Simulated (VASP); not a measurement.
Input of a VASP 6.6.1 run:

File INCAR:

```
PREC = Accurate
ENCUT = 500
EDIFF = 1E-6
ISMEAR = 0
SIGMA = 0.1
LREAL = False
LASPH = True
NELM = 120
ALGO = Normal
ISIF = 2
LWAVE = False
LCHARG = False
GGA = PE
NBANDS = 16
GGA_COMPAT = False
```

The input KPOINTS:

```
regular mesh
0
Gamma
  12 12 14
```

POSCAR

```
ScSi2
1.0
    4.0385282415      0.0000000000      0.0000000000
   -2.0192641207      3.4974680510      0.0000000000
    0.0000000000      0.0000000000      3.6030296988
Sc Si
1 2
Direct
    0.0000000000      0.0000000000      0.0000000000
    0.3333333333      0.6666666667      0.5000000000
    0.6666666667      0.3333333333      0.5000000000
```

Potentials or basis: VASP PAW PBE potentials, release 64 (Sc_sv, Si).

The run is started by

```bash
$ cat potpaw_PBE.64/Sc_sv/POTCAR potpaw_PBE.64/Si/POTCAR > POTCAR
$ mpirun -np 1 vasp_std > vasp.out
```

Question: Estimate the pressure.

Answer: 0.0 GPa.

Question: What does it give for the band gap on the k mesh?

Answer: Zero (an odd number of electrons rules out a gap without spin polarisation).

Stress tensor (GPa, compression positive):
```
-0.03  0.00  0.00
 0.00 -0.03  0.00
 0.00  0.00  0.12
```

Caveat: an odd number of electrons without spin polarisation forces a metal; a magnetic or distorted state may lie lower.

The PBE single point behind this (3 atoms in its input) took 3.4 min (wall time) on one MPI rank of Intel Xeon 8259CL. The host was shared with other jobs.
